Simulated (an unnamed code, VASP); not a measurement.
Ti2NO: VASP beside the unnamed code

```
CELL_PARAMETERS angstrom
3.01852 0.00000 0.00000
0.00000 3.01852 0.00000
0.00000 0.00000 4.25105
ATOMIC_POSITIONS crystal
Ti 0.00000 0.00000 0.00000
Ti 0.50000 0.50000 0.50000
N 0.00000 0.00000 0.50000
O 0.50000 0.50000 0.00000
```

Alike in both runs: task relaxation of cell and atoms; functional PBE; k mesh 16 × 16 × 12; occupations gaussian, width 0.1 eV; no spin polarisation.

```csv
,VASP,unnamed code
version,VASP 6.6.1,unnamed code
potentials or method,"VASP PAW PBE potentials, release 64 (Ti_sv, N, O), cutoff 600 eV","scalar-relativistic, plane waves, PAW"
valence electrons in the cell,35,35
```

```csv
,VASP,unnamed code,unnamed code less VASP
"gap on the k mesh at the Fermi level, each at its own relaxed structure (eV)",none,none,-
relaxed volume (Å³/atom),9.70,9.68,-0.016
relaxed length of the cell vector where the two differ most in proportion (Å),4.265,4.262,-0.0026
```

A gap of «none» marks a metal or a gap that the smearing closes.

Run times:

- unnamed code: 60 s of wall time on 1 thread of an Intel Xeon Platinum 8375C (Ice Lake), started by `dft run input.yaml --threads 1 --pin off --max-ram 2560MiB --backend cpu --events-out ev --progress --plain --runs-dir out`.

Each run was timed once on a shared host, so it is rough. The unnamed code's time covers its whole relaxation, of 4 steps. The unnamed code was a development build.
